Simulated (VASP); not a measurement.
A run of VASP 6.6.1 is set up as follows.

The input POSCAR:

```
AgCl
1.0
    4.5197411041      0.0000000000      0.0000000000
   -2.2598705520      3.9142106147      0.0000000000
    0.0000000000      0.0000000000      6.0526852290
Ag Cl
2 2
Direct
    0.3333333333      0.6666666667     -0.0486826854
    0.6666666667      0.3333333333      0.4513173146
    0.3333333333      0.6666666667      0.4236826854
    0.6666666667      0.3333333333      0.9236826854
```

The input INCAR.step1:

```
PREC     = Accurate       # precision mode
ENCUT    = 520            # plane-wave cutoff, eV
EDIFF    = 1E-5           # SCF threshold, eV
ISMEAR   = 0              # smearing method
SIGMA    = 0.01           # smearing width, eV
LREAL    = F              # projectors in reciprocal space
LASPH    = T              # aspherical terms in the spheres
NELM     = 60             # most SCF steps
ALGO     = Normal         # electronic algorithm
ISIF     = 2              # what is computed and relaxed
LWAVE    = T              # write WAVECAR
LCHARG   = F              # write CHGCAR
NBANDS   = 26             # bands
GGA      = PE             # functional
KPAR     = 4
```

INCAR.step2

```
PREC     = Accurate       # precision mode
ENCUT    = 520            # plane-wave cutoff, eV
EDIFF    = 1E-7           # SCF threshold, eV
ISMEAR   = 0              # smearing method
SIGMA    = 0.01           # smearing width, eV
LREAL    = F              # projectors in reciprocal space
LASPH    = T              # aspherical terms in the spheres
NELM     = 60             # most SCF steps
ALGO     = Normal         # electronic algorithm
ISIF     = 2              # what is computed and relaxed
LWAVE    = F              # write WAVECAR
LCHARG   = F              # write CHGCAR
GGA      = PE             # functional
LHFCALC  = T              # exact exchange
HFSCREEN = 0.2079         # screening, 1/A
PRECFOCK = Normal       
NBANDS   = 26             # bands
ISTART   = 1            
KPAR     = 4
```

File KPOINTS:

```
regular mesh
0
Gamma
  6 6 4
```

Potentials or basis: VASP PAW PBE potentials, release 64 (Ag, Cl).

Run with:

```bash
$ cat potpaw_PBE.64/Ag/POTCAR potpaw_PBE.64/Cl/POTCAR > POTCAR
$ cp INCAR.step1 INCAR
$ mpirun -np 4 vasp_std > vasp.out
$ cp INCAR.step2 INCAR
$ mpirun -np 4 vasp_std > vasp.out
```

(1) Predict the largest force.

(2) What does it give for the band gap on the k mesh?

Answers

(1) 0.012 eV/Å.

(2) 2.79 eV.

Caveat: the cell differs from its parent crystal (uniaxial z strain +5.8%); the structure was generated, so it needn't be the stable form of AgCl; the PAW data sets were made with another functional, which shifts forces and pressure a little.

The HSE06 single point behind this (4 atoms in its input) took 2 h on 4 MPI ranks of Intel Xeon Platinum 8488C (Sapphire Rapids). The host was shared with other jobs.
